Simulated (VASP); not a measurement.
Wanted: the native input for a VASP 6.6.1 run.

| Quantity | Value |
| --- | --- |
| Task | single point |
| Functional | r2SCAN |
| Potentials or basis | VASP PAW PBE potentials, release 64 (Co) |
| Cutoff | 520 eV |
| k mesh | 14 × 14 × 8 |
| Occupations | fermi-dirac, width 0.1 eV |
| Spin | no spin polarisation |
| Dipole correction | no |
| Further INCAR settings | ALGO = Normal; EDIFF = 1e-06; NBANDS = 16 |

Co:

```
Co
1.0
     2.42715    0.00000    0.00000
    -1.21357    2.10197    0.00000
     0.00000    0.00000    3.91265
Co
2
Direct
  0.33333 0.66667 0.25000
  0.66667 0.33333 0.75000
```

These files were run (other wordings do the same):

POSCAR

```
Co
1.0
    2.4271453497      0.0000000000      0.0000000000
   -1.2135726748      2.1019695315      0.0000000000
    0.0000000000      0.0000000000      3.9126468217
Co
2
Direct
    0.3333333333      0.6666666667      0.2500000000
    0.6666666667      0.3333333333      0.7500000000
```

INCAR.step1

```
SYSTEM = Co
PREC = Accurate
ENCUT = 520
ISMEAR = -1
SIGMA = 0.1
LREAL = .False.
LASPH = .True.
NELM = 80
NBANDS = 16
GGA = PE
ALGO = Normal
EDIFF = 1E-4
LWAVE = .True.
LCHARG = .False.
```

INCAR.step2

```
SYSTEM = Co
PREC = Accurate
ENCUT = 520
EDIFF = 1E-6
ISMEAR = -1
SIGMA = 0.1
LREAL = .False.
LASPH = .True.
NELM = 80
ALGO = Normal
ISIF = 2
LWAVE = .False.
LCHARG = .True.
METAGGA = R2SCAN
LMIXTAU = .True.
LELF = .True.
LVHAR = .True.
NBANDS = 16
ISTART = 1
```

KPOINTS

```
regular mesh
0
Gamma
  14 14 8
  0 0 0
```

Potentials or basis: VASP PAW PBE potentials, release 64 (Co).

Launch:

```sh
$ cat potpaw_PBE.64/Co/POTCAR > POTCAR
$ cp INCAR.step1 INCAR
$ mpirun -np 1 vasp_std > vasp.out
$ cp INCAR.step2 INCAR
$ mpirun -np 1 vasp_std > vasp.out
```

Results of the run:

The pressure is 0.2 GPa and the band gap on the k mesh is zero (band 9 reaches 11.66 eV, above the bottom of band 10 at 9.98 eV).

Caveat: the PAW data sets were made with another functional, which shifts forces and pressure a little; the run has no spin polarisation.

Wall time 110 s on 1 thread of Intel Xeon 6975P-C (shared host), peak memory 0.16 GiB.
